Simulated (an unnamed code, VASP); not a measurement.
MnO: VASP beside the unnamed code

POSCAR

```
MnO
1.0
    2.9694859100      0.0000000000      0.0000000000
   -1.4847429600      2.5716502300      0.0000000000
    0.0000000000      0.0000000000      2.8980711300
Mn O
1 1
Direct
    0.0000000000      0.0000000000      0.0000000000
    0.6666666667      0.3333333333      0.5000000000
```

File INCAR.step1:

```
SYSTEM = MnO
PREC     = Accurate       ! precision mode
ENCUT    = 520            ! plane-wave cutoff, eV
EDIFF    = 1E-5           ! SCF threshold, eV
ISMEAR   = -1             ! smearing method
SIGMA    = 0.05           ! smearing width, eV
LREAL    = .False.        ! projectors in reciprocal space
LASPH    = .True.         ! aspherical terms in the spheres
NELM     = 150            ! most SCF steps
ALGO     = Normal         ! electronic algorithm
ISIF     = 2              ! what is computed and relaxed
LWAVE    = .True.         ! write WAVECAR
LCHARG   = .False.        ! write CHGCAR
ISPIN    = 2              ! spin polarisation
MAGMOM   = 4 0            ! initial moments
LORBIT   = 11             ! projections on sites
LMAXMIX  = 4              ! l up to which the mixer works
NBANDS   = 20             ! bands
GGA      = PE             ! functional
```

The input INCAR.step2:

```
SYSTEM = MnO
PREC     = Accurate       ! precision mode
ENCUT    = 520            ! plane-wave cutoff, eV
EDIFF    = 1E-6           ! SCF threshold, eV
ISMEAR   = -1             ! smearing method
SIGMA    = 0.05           ! smearing width, eV
LREAL    = .False.        ! projectors in reciprocal space
LASPH    = .True.         ! aspherical terms in the spheres
NELM     = 150            ! most SCF steps
ALGO     = Normal         ! electronic algorithm
ISIF     = 2              ! what is computed and relaxed
LWAVE    = .False.        ! write WAVECAR
LCHARG   = .False.        ! write CHGCAR
ISPIN    = 2              ! spin polarisation
MAGMOM   = 4 0            ! initial moments
LORBIT   = 11             ! projections on sites
LMAXMIX  = 4              ! l up to which the mixer works
GGA      = PS             ! functional
LHFCALC  = .True.         ! exact exchange
AEXX     = 0.25           ! exact-exchange fraction
HFSCREEN = 0.207          ! screening, 1/A
PRECFOCK = Normal       
NBANDS   = 20             ! bands
ISTART   = 1
```

The input KPOINTS:

```
Automatic mesh
0
Gamma
  5 5 5
  0 0 0
```

input

```
crystal:
  lattice:
    - [2.96948591, 0.0, 0.0]
    - [-1.48474296, 2.57165023, 0.0]
    - [0.0, 0.0, 2.89807113]
  atoms:
    - { symbol: Mn, position: [0.0, 0.0, 0.0], spin: 4.0 }
    - { symbol: O, position: [0.6666666667, 0.3333333333, 0.5] }
hamiltonian:
  xc:
    exchange: hjs_pbesol
    correlation: pbesol
    exx: { coeff: 0.25, omega: 0.207 }
  pseudopotentials: { kind: paw }
magnetization:
  spin_polarized: true
kpoints:
  mp_grid: { grid: [5, 5, 5] }
  band_path:
    path:
      - [[0.0, 0.0, 0.0], [0.5, 0.0, 0.0], [0.3333333333, 0.3333333333, 0.0], [0.0, 0.0, 0.0], [0.0, 0.0, 0.5], [0.5, 0.0, 0.5], [0.3333333333, 0.3333333333, 0.5], [0.0, 0.0, 0.5]]
      - [[0.5, 0.0, 0.5], [0.5, 0.0, 0.0]]
      - [[0.3333333333, 0.3333333333, 0.0], [0.3333333333, 0.3333333333, 0.5]]
    npoints: 4
scf:
  occupations: { method: fermi_dirac, width: 0.05 }
  n_extra_bands: 6
output:
  forces: true
  stress: true
  eigenvalues: true
  fatbands: false
  write_density: true
  write_potential: true
  elf: true
  volumetric_format: npy
```

Alike in both runs: functional PBEsol-based screened hybrid with a share of 0.25 of exact exchange and HFSCREEN = 0.207; k mesh 5 × 5 × 5; occupations fermi-dirac, width 0.05 eV; collinear spin.

```csv
,VASP,unnamed code
version,VASP 6.6.1,unnamed code
potentials or method,"VASP PAW PBE potentials, release 64 (Mn_pv, O)",unnamed-code PAW
plane-wave cutoff (eV),520,420
valence electrons in the cell,19,21
task,single point,band structure
```

```tsv
	VASP	unnamed code	unnamed code less VASP
gap on the k mesh at the Fermi level (eV)	1.22	1.21	-0.007
least direct gap on the mesh (eV)	2.06	2.05	-0.009
pressure (GPa)	-4.6	-5.2	-0.61
traceless stress, the component that is largest in VASP (GPa)	-15.24	-15.31	-0.067
net moment per atom (μB)	2.50	2.50	+0.001
size of the moment on the site where the two differ most (μB)	4.56	4.28	-0.271
```

VASP's potentials were made for PBE, not for PBEsol-based screened hybrid. Site moments also hang on the region over which each program counts them. VASP's potentials hold 19 valence electrons a cell and the unnamed code's 21, so a difference there can come from the potentials and not from the codes.

The k mesh is coarse, so the values compare programs but aren't converged. Noted on the unnamed code's run: the magnetic or orbital state may not be the lowest; the k mesh misses the band edges, so the gap on the mesh is wider than the one along the path.

Time and hardware:

|  | VASP | unnamed code |
| --- | --- | --- |
| wall time | not given | 44 s |
| run on | 1 core | 2 threads |
| processor | AMD EPYC 7571 | AMD EPYC 7R13 (Zen 3) |
| GPUs | none | 1 NVIDIA H100 GPU |
| launch command | `mpirun -np 1 vasp_std > vasp.out` | not recorded |

Each time is that of a single run on a host shared with other jobs, which can slow it. A time includes anything else that the run computed. The unnamed code was a development build. These times show the scale of the cost.
